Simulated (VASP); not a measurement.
Set up this calculation in VASP 6.6.1, as the native input.

```
Task                   : single point
Functional             : PBEsol
Dispersion             : D3(BJ)
Potentials or basis    : VASP PAW PBE potentials, release 64 (Mg, Si)
Cutoff                 : 600 eV
k mesh                 : 10 × 10 × 7
Occupations            : fermi-dirac, width 0.01 eV
Spin                   : no spin polarisation
Dipole correction      : no
Further INCAR settings : ALGO = Normal; EDIFF = 1e-06; NBANDS = 10
```

The structure of MgSi lies in POSCAR:

```
MgSi
1.0
    2.8080235333      0.0000000000      0.0000000000
    0.0000000000      2.8080235333      0.0000000000
    0.0000000000      0.0000000000      3.9618152090
Mg Si
1 1
Direct
    0.0000000000      0.0000000000      0.0000000000
    0.5000000000      0.5000000000      0.5000000000
```

These files were run (other wordings do the same):

INCAR

```
SYSTEM = MgSi
ALGO = Normal ; EDIFF = 1E-6
ENCUT = 600 ; GGA = PS
GGA_COMPAT = .FALSE. ; ISIF = 2
ISMEAR = -1 ; IVDW = 12
LASPH = .TRUE. ; LCHARG = .FALSE.
LREAL = .FALSE. ; LWAVE = .FALSE.
NBANDS = 10 ; NELM = 120
PREC = Accurate ; SIGMA = 0.01
```

KPOINTS

```
k-points
0
G
  10 10 7
  0 0 0
```

Potentials or basis: VASP PAW PBE potentials, release 64 (Mg, Si).

The run is started by

```sh
$ cat potpaw_PBE.64/Mg/POTCAR potpaw_PBE.64/Si/POTCAR > POTCAR
$ mpirun -np 1 vasp_std > vasp.out
```

Results of the run:

```yaml
Pressure: 2.5 GPa
Band_gap_on_the_k_mesh: zero (bands 3 and 4 overlap by 6.78 eV)
Dispersion_energy_per_atom: -0.365 eV
```

Caveat: three body term missing; the PAW data sets were made with another functional, which shifts forces and pressure a little.

Wall time 14 s on 1 thread of Intel(R) Xeon(R) Processor (Emerald Rapids), on a shared host, peak memory 0.18 GiB.
